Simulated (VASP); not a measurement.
# PbSe2 (P4_2/mnm) in VASP: a series of runs

The runs below take PbSe2 through single point, with r2SCAN.

Everything below comes from runs of VASP 6.6.1. Logs are shortened: lines on timing, memory, paths and dates and some standing lists are left out, and cuts for length are marked.

### Step 1. The cell of the first run

It takes space group P4_2/mnm (No. 136, tetragonal). The conventional cell has a = 6.488 Å, b = 6.488 Å, c = 4.150 Å, α = 90.00°, β = 90.00°, γ = 90.00°. Within 3.6 Å of Pb (site symmetry mmm) lie 6 Se at 2.75 to 2.78 Å. Se (site symmetry m2m) has 3 Pb at 2.75 to 2.78 Å and 1 Se at 3.61 Å within 3.7 Å.

### Step 2. Single point, r2SCAN (29.11 Å³/atom)

Input file POSCAR:

```
PbSe2
1.0
    6.4877623740      0.0000000000      0.0000000000
    0.0000000000      6.4877623740      0.0000000000
    0.0000000000      0.0000000000      4.1497917791
Pb Se
2 4
Direct
    0.0000000000      0.0000000000      0.0000000000
    0.5000000000      0.5000000000      0.5000000000
    0.3034964799      0.3034964799      0.0000000000
    0.1965035201      0.8034964799      0.5000000000
    0.8034964799      0.1965035201      0.5000000000
    0.6965035201      0.6965035201      0.0000000000
```

Input file INCAR.step1:

```
ALGO = Normal
EDIFF = 1E-5
ENCUT = 550
GGA = PE
GGA_COMPAT = False
ISMEAR = -1
LASPH = True
LCHARG = False
LREAL = False
LWAVE = True
NBANDS = 35
NELM = 120
PREC = Accurate
SIGMA = 0.02
```

Input file INCAR.step2:

```
ALGO = Normal
EDIFF = 1E-6
ENCUT = 550
GGA_COMPAT = False
ISIF = 2
ISMEAR = -1
ISTART = 1
LASPH = True
LCHARG = False
LMIXTAU = True
LREAL = False
LWAVE = False
METAGGA = R2SCAN
NBANDS = 35
NELM = 120
PREC = Accurate
SIGMA = 0.02
```

Input file KPOINTS:

```
k-points
0
Gamma
  4 4 6
```

Potentials or basis: VASP PAW PBE potentials, release 64 (Pb_d, Se).

Command:

```
$ cat potpaw_PBE.64/Pb_d/POTCAR potpaw_PBE.64/Se/POTCAR > POTCAR
$ cp INCAR.step1 INCAR
$ mpirun -np 1 vasp_std > vasp.out
$ cp INCAR.step2 INCAR
$ mpirun -np 1 vasp_std > vasp.out
```

OUTCAR:

```text
EDIFF = 1E-6
   ENCUT = 550
   ISIF = 2
   ISMEAR = -1
   ISTART = 1
   LASPH = True
   LREAL = False
   METAGGA = R2SCAN
   NELM = 120
   PREC = Accurate

 ion  position               nearest neighbor table
   1  0.000  0.000  0.000-   4 2.75   5 2.75   4 2.75   5 2.75   3 2.78   6 2.78
   2  0.500  0.500  0.500-   3 2.75   6 2.75   3 2.75   6 2.75   5 2.78   4 2.78
   3  0.303  0.303  0.000-   2 2.75   2 2.75   1 2.78
   4  0.197  0.803  0.500-   1 2.75   1 2.75   2 2.78
   5  0.803  0.197  0.500-   1 2.75   1 2.75   2 2.78
   6  0.697  0.697  0.000-   2 2.75   2 2.75   1 2.78

  LATTYP: Found a simple tetragonal cell.
 ALAT       =     6.4877623740
 C/A-ratio  =     0.6396337504

  Lattice vectors:

 A1 = (   6.4877623740,   0.0000000000,   0.0000000000)
 A2 = (   0.0000000000,   6.4877623740,   0.0000000000)
 A3 = (   0.0000000000,   0.0000000000,   4.1497917791)

Analysis of symmetry for initial positions (statically):
=====================================================================
 Subroutine PRICEL returns:
 Original cell was already a primitive cell.

 Routine SETGRP: Setting up the symmetry group for a
 simple tetragonal supercell.

 Subroutine GETGRP returns: Found 16 space group operations
 (whereof  8 operations were pure point group operations)
 out of a pool of 16 trial point group operations.

The static configuration has the point symmetry D_2h.
 The point group associated with its full space group is D_4h.

Analysis of symmetry for dynamics (positions and initial velocities):
=====================================================================
 Subroutine PRICEL returns:
 Original cell was already a primitive cell.

 Routine SETGRP: Setting up the symmetry group for a
 simple tetragonal supercell.

 Subroutine GETGRP returns: Found 16 space group operations
 (whereof  8 operations were pure point group operations)
 out of a pool of 16 trial point group operations.

The dynamic configuration has the point symmetry D_2h.
 The point group associated with its full space group is D_4h.

 Subroutine INISYM returns: Found 16 space group operations
 (whereof  8 operations are pure point group operations),
 and found     1 'primitive' translations

----------------------------------------------------------------------------------------

                                     Primitive cell

  volume of cell :     174.6691

  direct lattice vectors                    reciprocal lattice vectors
     6.487762374  0.000000000  0.000000000     0.154136348  0.000000000  0.000000000
     0.000000000  6.487762374  0.000000000     0.000000000  0.154136348  0.000000000
     0.000000000  0.000000000  4.149791779     0.000000000  0.000000000  0.240975946

  length of vectors
     6.487762374  6.487762374  4.149791779     0.154136348  0.154136348  0.240975946

  position of ions in fractional coordinates (direct lattice)
     0.000000000  0.000000000  0.000000000
     0.500000000  0.500000000  0.500000000
     0.303496480  0.303496480  0.000000000
     0.196503520  0.803496480  0.500000000
     0.803496480  0.196503520  0.500000000
     0.696503520  0.696503520  0.000000000

  ion indices of the primitive-cell ions
   primitive index   ion index
                 1           1
                 2           2
                 3           3
                 4           4
                 5           5
                 6           6

----------------------------------------------------------------------------------------

 KPOINTS: k-points

Automatic generation of k-mesh.
 Grid dimensions read from file:
 generate k-points for:    4    4    6

 Generating k-lattice:

  Cartesian coordinates                     Fractional coordinates (reciprocal lattice)
     0.038534087  0.000000000  0.000000000     0.250000000  0.000000000  0.000000000
     0.000000000  0.038534087  0.000000000     0.000000000  0.250000000  0.000000000
     0.000000000  0.000000000  0.040162658     0.000000000  0.000000000  0.166666667

  Length of vectors
     0.038534087  0.038534087  0.040162658

  Shift w.r.t. Gamma in fractional coordinates (k-lattice)
     0.000000000  0.000000000  0.000000000

 Subroutine IBZKPT returns following result:
 ===========================================

 Found     24 irreducible k-points:

 Following reciprocal coordinates:
            Coordinates               Weight
  0.000000  0.000000  0.000000      1.000000
  0.250000  0.000000  0.000000      4.000000
  0.500000  0.000000  0.000000      2.000000
  0.250000  0.250000  0.000000      4.000000
  0.500000  0.250000  0.000000      4.000000
  0.500000  0.500000  0.000000      1.000000
[... 16 lines left out ...]
  0.500000  0.250000  0.500000      4.000000
  0.500000  0.500000  0.500000      1.000000
   k-points           NKPTS =     24   k-points in BZ     NKDIM =     24   number of bands    NBANDS=     35
   number of dos      NEDOS =    301   number of ions     NIONS =      6
   total plane-waves  NPLWV =  80000
   dimension x,y,z NGX =    50 NGY =   50 NGZ =   32
   dimension x,y,z NGXF=   100 NGYF=  100 NGZF=   64
   ions per type =               2   4
   NGX,Y,Z   is equivalent  to a cutoff of  12.81, 12.81, 12.82 a.u.
   NGXF,Y,Z  is equivalent  to a cutoff of  25.62, 25.62, 25.64 a.u.
 SYSTEM =  unknown system
   PREC   = accura    normal or accurate (medium, high low for compatibility)
   ISTART =      1    job   : 0-new  1-cont  2-samecut
   ICHARG =      0    charge: 1-file 2-atom 10-const
   ISPIN  =      1    spin polarized calculation?
   LNONCOLLINEAR =      F non collinear calculations
   LSORBIT =      F    spin-orbit coupling
   LASPH  =      T    aspherical Exc in radial PAW
   ENCUT  =  550.0 eV  40.42 Ry    6.36 a.u.  12.41 12.41  7.94*2*pi/ulx,y,z
   NELM   =    120;   NELMIN=  2; NELMDL=  0     # of ELM steps
   EDIFF  = 0.1E-05   stopping-criterion for ELM
   LREAL  =      F    real-space projection
   EDIFFG = 0.1E-04   stopping-criterion for IOM
   NSW    =      0    number of steps for IOM
   IBRION =     -1    ionic relax: 0-MD 1-quasi-New 2-CG
   NFREE  =      0    steps in history (QN), initial steepest desc. (CG)
   ISIF   =      2    stress and relaxation
   ISYM   =      2    0-nonsym 1-usesym 2-fastsym
   POTIM  = 0.5000    time-step for ionic-motion
   TEBEG  =    0.0;   TEEND  =   0.0 temperature during run
   PSTRESS=    0.0 pullay stress
   NELECT =      52.0000    total number of electrons
   NUPDOWN=      -1.0000    fix difference up-down
   EMIN   =  10.00;   EMAX   =-10.00  energy-range for DOS
   EFERMI =   0.00;   METHOD = LEGACY
   ISMEAR =    -1;   SIGMA  =   0.02  broadening in eV -4-tet -1-fermi 0-gaus
   EFERMI_NEDOS =   21; number of points for ismear=-14 and -15
   IALGO  =     38    algorithm
   IMIX   =      4    mixing-type and parameters
     AMIX     =   0.40;   BMIX     =  1.00
     AMIX_MAG =   1.60;   BMIX_MAG =  1.00
  volume/ion in A,a.u.               =      29.11       196.45
  Fermi-wavevector in a.u.,A,eV,Ry     =   1.093127  2.065710 16.257959  1.194926
  Thomas-Fermi vector in A             =   2.229406
   LORBIT       =      0    0 simple, 1 ext, 2 COOP (PROOUT), +10 PAW based schemes
   METAGGA = R2SCAN    functional components
   LHFCALC =     F    Hartree Fock is set to
   AEXX    =    0.0000 exact exchange contribution
   IVDW    =     0    specifies the selected vdW correction
   LEPSILON=     F    determine dielectric tensor
   LRPA    =     F    only Hartree local field effects (RPA)
 non-spin polarized calculation
  energy-cutoff  :      550.00
  volume of cell :      174.67
 maximum number of plane-waves:      5176
 NGX is ok and might be reduce to    50

 number of electron      51.9999987 magnetization

 Free energy of the ion-electron system (eV)
  ---------------------------------------------------
  ext. energy  EPLUGINS =         0.00000000
  ---------------------------------------------------
  free energy    TOTEN  =      -169.47750499 eV

  energy without entropy =     -169.47353293  energy(sigma->0) =     -169.47551896

 E-fermi :   2.9506     XC(G=0):  -9.5492

 val. band max:        2.8754642338   @ k =   0.0000   0.0000   0.1667
 cond. band min:       2.9614961619   @ k =   0.2500   0.2500   0.1667
 fundamental gap:      0.0860319281
 Fermi energy:         2.9505937741

 k-point     1 :       0.0000    0.0000    0.0000
  band No.  band energies     occupation
      1     -14.6172      2.00000
      2     -14.4724      2.00000
      3     -14.4140      2.00000
      4     -14.4140      2.00000
      5     -14.3281      2.00000
      6     -14.3142      2.00000
[... 27 lines left out ...]
     34       9.4775      0.00000
     35      10.1494      0.00000

 k-point     2 :       0.2500    0.0000    0.0000
  band No.  band energies     occupation
      1     -14.5970      2.00000
      2     -14.4942      2.00000
      3     -14.4138      2.00000
      4     -14.4138      2.00000
      5     -14.3269      2.00000
      6     -14.3175      2.00000
[... 27 lines left out ...]
     34       9.3934      0.00000
     35       9.6870      0.00000

 k-point     3 :       0.5000    0.0000    0.0000
  band No.  band energies     occupation
      1     -14.5465      2.00000
      2     -14.5465      2.00000
      3     -14.4136      2.00000
      4     -14.4136      2.00000
      5     -14.3231      2.00000
      6     -14.3231      2.00000
[... 27 lines left out ...]
     34       8.1946      0.00000
     35      10.7154      0.00000
[... 723 lines left out ...]
 k-point    23 :       0.5000    0.2500    0.5000
  band No.  band energies     occupation
      1     -14.5916      2.00000
      2     -14.5916      2.00000
      3     -14.4433      2.00000
      4     -14.4433      2.00000
      5     -14.3056      2.00000
      6     -14.3056      2.00000
[... 27 lines left out ...]
     34       9.9946      0.00000
     35      10.8870      0.00000

 k-point    24 :       0.5000    0.5000    0.5000
  band No.  band energies     occupation
      1     -14.5754      2.00000
      2     -14.5754      2.00000
      3     -14.4618      2.00000
      4     -14.4618      2.00000
      5     -14.3054      2.00000
      6     -14.3054      2.00000
[... 27 lines left out ...]
     34      10.6036      0.00000
     35      10.6808      0.00000

------------------------ aborting loop because EDIFF is reached ----------------------------------------

  FORCE on cell =-STRESS in cart. coord.  units (eV):
  Direction    XX          YY          ZZ          XY          YZ          ZX
  --------------------------------------------------------------------------------------
  -------------------------------------------------------------------------------------
  Total        3.4558516      3.4558516      4.1240860      0.0000000      0.0000000      0.0000000
  in kB       31.6992872     31.6992872     37.8287615      0.0000000      0.0000000      0.0000000
  external PRESSURE =      33.7424453 kB  Pullay stress =       0.0000000 kB

 VOLUME and BASIS-vectors are now :
 -----------------------------------------------------------------------------
  energy-cutoff  :      550.00
  volume of cell :      174.67
      direct lattice vectors                 reciprocal lattice vectors
     6.487762374  0.000000000  0.000000000     0.154136348  0.000000000  0.000000000
     0.000000000  6.487762374  0.000000000     0.000000000  0.154136348  0.000000000
     0.000000000  0.000000000  4.149791779     0.000000000  0.000000000  0.240975946

 POSITION                                       TOTAL-FORCE (eV/Angst)
 -----------------------------------------------------------------------------------
      0.00000      0.00000      0.00000         0.000000     -0.000000      0.000000
      3.24388      3.24388      2.07490         0.000000     -0.000000      0.000000
      1.96901      1.96901      0.00000        -0.087956     -0.087956      0.000000
      1.27487      5.21289      2.07490         0.087956     -0.087956      0.000000
      5.21289      1.27487      2.07490        -0.087956      0.087956      0.000000
      4.51875      4.51875      0.00000         0.087956      0.087956      0.000000
 -----------------------------------------------------------------------------------
    total drift:                                0.000000      0.000000      0.000000

  FREE ENERGIE OF THE ION-ELECTRON SYSTEM (eV)
  ---------------------------------------------------
  free  energy   TOTEN  =      -169.4775049901 eV

  energy  without entropy=     -169.4735329345  energy(sigma->0) =     -169.47551896
```

Wall time 8.1 min (1 thread of Oxide Virtual Turin-like, shared host); peak memory 0.34 GiB.

What came out:

```yaml
Free_energy: -169.4775 eV
Pressure: 3.4 GPa
Largest_force: 0.124 eV/Å
Band_gap_on_the_k_mesh: zero (bands 26 and 27 overlap by 0.09 eV)
```

Forces on the atoms (eV/Å):
```
Pb   0.000  0.000  0.000
Pb   0.000  0.000  0.000
Se  -0.088 -0.088  0.000
Se   0.088 -0.088  0.000
Se  -0.088  0.088  0.000
Se   0.088  0.088  0.000
```

Caveat: the cell stands under pressure; the structure was generated, so it needn't be the stable form of PbSe2; semilocal functionals underestimate gaps, and a narrow one can read as zero; the PAW data sets were made with another functional, which shifts forces and pressure a little; spin-orbit coupling is left out, which moves the levels of the heavy elements.

(Part 1 of 2 ends here.)

The gap in the log of VASP goes by the Fermi energy; the results here count the filled bands.